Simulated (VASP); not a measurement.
# Nb: single point with PBE-based screened hybrid with 25 % exact exchange

The system is Nb.

```
Nb
1.0
     0.00000    2.11500    2.11500
     2.11500    0.00000    2.11500
     2.11500    2.11500    0.00000
Nb
1
Direct
  0.00000 0.00000 0.00000
```

This isn't the form of Nb at room conditions, which is bcc.

- Program: VASP 6.6.1
- Task: single point
- Functional: PBE-based screened hybrid with 25 % exact exchange
- Potentials or basis: VASP PAW PBE potentials, release 64 (Nb_sv)
- Cutoff: 520 eV
- k mesh: 6 × 6 × 6
- Occupations: fermi-dirac, width 0.05 eV
- Spin: no spin polarisation

```
Pressure               : -2.6 GPa
Band gap on the k mesh : zero (an odd number of electrons rules out a gap without spin polarisation)
```

Levels at points of the mesh, in eV from the Fermi level:
```
           k point  band 2  band 3  band 4  band 5  band 6  band 7  band 8  band 9  band 10  band 11
(0.00, 0.00, 0.00)  -32.63  -32.63  -32.63   -7.21    0.18    0.18    0.18    3.21     3.21    12.20
(0.50, 0.00, 0.00)  -33.93  -32.79  -32.79   -4.46    0.05    0.05    0.99    5.12     5.12    11.04
(0.50, 0.50, 0.00)  -33.83  -33.07  -33.07   -4.55   -3.89    3.49    5.24    5.64     5.64    11.73
```

Run time: 14 min on 1 thread of Intel(R) Xeon(R) Platinum 8259CL CPU @ 2.50GHz (Skylake/Cascade Lake), with other jobs on the host, peak memory 0.24 GiB.

Caveat: the k points lie up to 0.43 Å⁻¹ apart, too coarse for converged energies and pressures of a metal; the PAW data sets were made with another functional, which shifts forces and pressure a little.
